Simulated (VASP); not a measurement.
TiO2:

```
Ti O
1.0
    -1.89250    1.89250    4.75700
     1.89250   -1.89250    4.75700
     1.89250    1.89250   -4.75700
Ti O
2 4
Direct
  0.00000 0.00000 0.00000
  0.75000 0.25000 0.50000
  0.20660 0.20660 0.00000
  0.95660 0.45660 0.50000
  0.54340 0.04340 0.50000
  0.79340 0.79340 0.00000
```

```yaml
Program: VASP 6.6.1
Task: relaxation of cell and atoms
Functional: PBE
Potentials_or_basis: VASP PAW PBE potentials, release 64 (Ti_sv, O)
Cutoff: 600 eV
k_mesh: 8 × 8 × 8
Occupations: gaussian, width 0.1 eV
Spin: no spin polarisation
Hubbard_terms: Ti d U = 4.0 eV
```

At the start: pressure 13.9 GPa; volume 11.36 Å³/atom.

**Question.** How do energy, volume and symmetry change on relaxing?

**Answer.** Over 5 steps the energy falls by 29.9 meV/atom and the volume is 12.06 Å³/atom (+6.2 %); space group I4_1/amd (No. 141, to 0.1 Å) before and after.

Step by step:
```csv
step,energy change (eV),largest force (eV/Å),pressure (GPa),volume (Å³)
1,0.0000,0.4845,13.89,68.15
2,0.1303,0.6627,-13.86,78.33
3,-0.1781,0.1070,-0.05,72.30
4,-0.1781,0.0970,0.19,72.21
5,-0.1795,0.0128,-0.02,72.38
```

Final structure:
```
Ti O
1.0
    -1.93069    1.93069    4.85436
     1.93069   -1.93069    4.85436
     1.93069    1.93069   -4.85436
Ti O
2 4
Direct
  0.00000 0.00000 0.00000
  0.75000 0.25000 0.50000
  0.20726 0.20726 0.00000
  0.95726 0.45726 0.50000
  0.54274 0.04274 0.50000
  0.79274 0.79274 0.00000
```

Run time: the PBE+U cell relaxation behind this (6 atoms in its input) took 23 min of wall time on one MPI rank of Intel Xeon 6975P-C (Granite Rapids). The command was `mpirun -np 1 vasp_std > vasp.out`. The host was shared, so the time is rough.
